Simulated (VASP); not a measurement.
# NaHF2 (R-3m) in VASP: further runs, part 3 of 3

VASP 6.6.1. Earlier steps stand in the parts before.

## 6. Single point, PBEsol+D3(BJ)

This run uses another cell than the first one, of 12.68 Å³/atom.

Contents of INCAR:

```
PREC     = Accurate       # precision mode
ENCUT    = 520            # plane-wave cutoff, eV
EDIFF    = 1E-7           # SCF threshold, eV
ISMEAR   = 0              # smearing method
SIGMA    = 0.05           # smearing width, eV
LREAL    = F              # projectors in reciprocal space
LASPH    = T              # aspherical terms in the spheres
NELM     = 80             # most SCF steps
ALGO     = Normal         # electronic algorithm
ISIF     = 2              # what is computed and relaxed
LWAVE    = F              # write WAVECAR
LCHARG   = T              # write CHGCAR
GGA      = PS             # functional
IVDW     = 12             # dispersion correction
LELF     = T              # ELF
LVHAR    = T            
NBANDS   = 19             # bands
```

Contents of KPOINTS:

```
regular mesh
0
Gamma
  9 9 9
```

Contents of POSCAR:

```
NaHF2
1.0
    1.6739000000      0.9664266156      5.2271000000
   -1.6739000000      0.9664266156      5.2271000000
    0.0000000000     -1.9328532312      5.2271000000
Na H F
1 1 2
Direct
    0.0000000000      0.0000000000      0.0000000000
    0.5000000000      0.5000000000      0.5000000000
    0.4168825606      0.4168825606      0.4168825606
    0.5831174394      0.5831174394      0.5831174394
```

Potentials or basis: VASP PAW PBE potentials, release 64 (Na_pv, H, F).

On the command line:

```
$ cat potpaw_PBE.64/Na_pv/POTCAR potpaw_PBE.64/H/POTCAR potpaw_PBE.64/F/POTCAR > POTCAR
$ mpirun -np 1 vasp_std > vasp.out
```

OUTCAR:

```text
PREC = Accurate
   ENCUT = 520
   EDIFF = 1E-7
   ISMEAR = 0
   LREAL = F
   LASPH = T
   NELM = 80
   ISIF = 2
   GGA = PS
   IVDW = 12
 IVDW          = 12

 ion  position               nearest neighbor table
   1  0.000  0.000  0.000-   4 2.34   4 2.34   3 2.34   3 2.34   4 2.34   3 2.34
   2  0.500  0.500  0.500-   3 1.30   4 1.30
   3  0.417  0.417  0.417-   2 1.30   1 2.34   1 2.34   1 2.34
   4  0.583  0.583  0.583-   2 1.30   1 2.34   1 2.34   1 2.34

  LATTYP: Found a trigonal (rhomboedric) cell.
 ALAT       =     5.5730149850
 COS(alpha) =     0.8195700650

  Lattice vectors:

 A1 = (   1.6739000000,   0.9664266156,   5.2271000000)
 A2 = (  -1.6739000000,   0.9664266156,   5.2271000000)
 A3 = (   0.0000000000,  -1.9328532312,   5.2271000000)

Analysis of symmetry for initial positions (statically):
=====================================================================
 Subroutine PRICEL returns:
 Original cell was already a primitive cell.

 Routine SETGRP: Setting up the symmetry group for a
[... 172 lines left out ...]

 E-fermi :  -3.9045     XC(G=0):  -8.0373

 val. band max:       -4.1123597923   @ k =   0.4444   0.4444   0.4444
 cond. band min:       2.0318878835   @ k =   0.0000   0.0000   0.0000
 fundamental gap:      6.1442476758
 Fermi energy:        -3.9045258473

 k-point     1 :       0.0000    0.0000    0.0000
  band No.  band energies     occupation
      1     -23.8173      2.00000
      2     -23.5323      2.00000
      3     -22.6922      2.00000
      4     -22.6922      2.00000
      5     -22.3684      2.00000
      6      -8.2806      2.00000
[... 505 lines left out ...]
      6      -7.7890      2.00000
[... 11 lines left out ...]
     18      15.5863      0.00000
     19      15.6790      0.00000

 [... further k-points ...]

------------------------ aborting loop because EDIFF is reached ----------------------------------------

 Edisp (eV)   -0.26107

 E8    (eV) :    -0.1553

  FORCE on cell =-STRESS in cart. coord.  units (eV):
  Direction    XX          YY          ZZ          XY          YZ          ZX
  --------------------------------------------------------------------------------------
  -------------------------------------------------------------------------------------
  Total      -0.15938    -0.15938    -8.11325     0.00000    -0.00000     0.00000
  in kB      -5.03303    -5.03303  -256.20924     0.00000    -0.00000     0.00000
  external pressure =      -88.76 kB  Pullay stress =        0.00 kB

 VOLUME and BASIS-vectors are now :
 -----------------------------------------------------------------------------
  energy-cutoff  :      520.00
  volume of cell :       50.74
      direct lattice vectors                 reciprocal lattice vectors
     1.673900000  0.966426616  5.227100000     0.298703626  0.172456619  0.063770223
    -1.673900000  0.966426616  5.227100000    -0.298703626  0.172456619  0.063770223
     0.000000000 -1.932853231  5.227100000     0.000000000 -0.344913238  0.063770223

 POSITION                                       TOTAL-FORCE (eV/Angst)
 -----------------------------------------------------------------------------------
      0.00000      0.00000      0.00000        -0.000000      0.000000      0.000000
      0.00000      0.00000      7.84065         0.000000      0.000000      0.000000
      0.00000      0.00000      6.53726         0.000000     -0.000000      2.223849
      0.00000      0.00000      9.14404         0.000000      0.000000     -2.223849
 -----------------------------------------------------------------------------------
    total drift:                                0.000000      0.000000     -0.000000

  FREE ENERGIE OF THE ION-ELECTRON SYSTEM (eV)
  ---------------------------------------------------
  free  energy   TOTEN  =       -17.4091082477 eV

  energy  without entropy=      -17.4091082477  energy(sigma->0) =      -17.40910825
```

It took 3.8 min on 1 thread of Oxide Virtual Turin-like, shared host; peak memory 0.25 GiB.

What came out:

```yaml
Free_energy: -17.4091 eV
Pressure: -8.9 GPa
Largest_force: 2.224 eV/Å
Band_gap_on_the_k_mesh: 6.14 eV (least direct gap 6.28 eV)
Dispersion_energy_per_atom: -0.065 eV
```

Forces in eV/Å, atoms in the order of the input:
```
Na   0.000  0.000  0.000
H    0.000  0.000  0.000
F    0.000  0.000  2.224
F    0.000  0.000 -2.224
```

Levels at points of the mesh, in eV from the valence-band top:
| k point | band 8 | band 9 | band 10 | band 11 | band 12 | band 13 | band 14 | band 15 |
| --- | --- | --- | --- | --- | --- | --- | --- | --- |
| (0.00, 0.00, 0.00) | -0.22 | -0.22 | -0.13 | -0.13 | 6.14 | 12.18 | 12.21 | 14.25 |

Caveat: the stress differs along the axes, from -26 to -1 GPa; the PAW data sets were made with another functional, which shifts forces and pressure a little.

## 7. The runs side by side

```csv
cell,gap on the mesh (eV),pressure (GPa),largest force (eV/Å)
"a = 5.853 Å, angles 31.6°, 4 atoms",5.49,-10.0,2.57
"a = 4.998 Å, angles 41.1°, 4 atoms",6.84,-1.2,0.17
"a = 4.740 Å, angles 45.5°, 4 atoms",6.59,5.1,3.19
"a = 5.283 Å, angles 37.9°, 4 atoms",6.60,-5.9,1.43
"a = 5.573 Å, angles 35.0°, 4 atoms",6.14,-8.9,2.22
```

Alike in all rows: task single point; level PBEsol+D3(BJ); potentials or basis VASP PAW PBE potentials, release 64 (Na_pv, H, F); no spin polarisation; k mesh 9 × 9 × 9; cutoff (eV) 520; smearing gaussian 0.05 eV.

Caveats: the PAW data sets were made with another functional, which shifts forces and pressure a little; the stress differs along the axes, from -34 to 2 GPa (at least some runs); the stress differs along the axes, from -3 to 22 GPa (at least some runs); the stress differs along the axes, from -15 to -1 GPa (at least some runs); the stress differs along the axes, from -26 to -1 GPa (at least some runs).

Absolute energies hang on the potentials; compare differences alone.
